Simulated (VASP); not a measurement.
Here is a VASP 6.6.1 calculation.

Contents of INCAR:

```
SYSTEM = Mo
PREC     = Accurate       ! precision mode
ENCUT    = 520            ! plane-wave cutoff, eV
EDIFF    = 1E-7           ! SCF threshold, eV
ISMEAR   = 0              ! smearing method
SIGMA    = 0.1            ! smearing width, eV
LREAL    = Auto         
LASPH    = .True.         ! aspherical terms in the spheres
NELM     = 100            ! most SCF steps
ALGO     = Fast           ! electronic algorithm
ISIF     = 2              ! what is computed and relaxed
LWAVE    = .False.        ! write WAVECAR
LCHARG   = .True.         ! write CHGCAR
GGA      = PE             ! functional
LVHAR    = .True.       
NBANDS   = 246            ! bands
KPAR     = 4
```

The input KPOINTS:

```
regular mesh
0
Gamma
  4 4 4
  0 0 0
```

The input POSCAR:

```
Mo
1.0
    0.0000000000     -6.3212043501      6.3212043501
    6.3212043501     -6.3212043501      0.0000000000
    6.3212043501      0.0000000000      6.3212043501
Mo
32
Direct
    0.0000000000      0.5000000000      0.0000000000
    0.5000000000      0.5000000000      0.0000000000
    0.1250000000      0.6250000000      0.1250000000
    0.6250000000      0.6250000000      0.1250000000
    0.2500000000      0.7500000000      0.2500000000
    0.7500000000      0.7500000000      0.2500000000
    0.3750000000      0.8750000000      0.3750000000
    0.8750000000      0.8750000000      0.3750000000
    0.0000000000      0.0000000000      0.0000000000
    0.5000000000      0.0000000000      0.0000000000
    0.1250000000      0.1250000000      0.1250000000
    0.6250000000      0.1250000000      0.1250000000
    0.2500000000      0.2500000000      0.2500000000
    0.7500000000      0.2500000000      0.2500000000
    0.3750000000      0.3750000000      0.3750000000
    0.0000000000      0.5000000000      0.5000000000
    0.8750000000      0.3750000000      0.3750000000
    0.5000000000      0.5000000000      0.5000000000
    0.1250000000      0.6250000000      0.6250000000
    0.6250000000      0.6250000000      0.6250000000
    0.2500000000      0.7500000000      0.7500000000
    0.7500000000      0.7500000000      0.7500000000
    0.3750000000      0.8750000000      0.8750000000
    0.8750000000      0.8750000000      0.8750000000
    0.0000000000      0.0000000000      0.5000000000
    0.5000000000      0.0000000000      0.5000000000
    0.1250000000      0.1250000000      0.6250000000
    0.6250000000      0.1250000000      0.6250000000
    0.2500000000      0.2500000000      0.7500000000
    0.7500000000      0.2500000000      0.7500000000
    0.3750000000      0.3750000000      0.8750000000
    0.8750000000      0.3750000000      0.8750000000
```

Potentials or basis: VASP PAW PBE potentials, release 64 (Mo_sv).

Run with:

```sh
$ cat potpaw_PBE.64/Mo_sv/POTCAR > POTCAR
$ mpirun -np 4 vasp_std > vasp.out
```

Estimate the band gap on the k mesh.

zero (bands 224 and 225 overlap by 0.24 eV).

What does it give for the pressure?

0.7 GPa.

Time and hardware: the PBE single point behind this (32 atoms in its input) needed 37 min on 4 MPI ranks of virtual AMD Turin. The host was shared with other jobs.
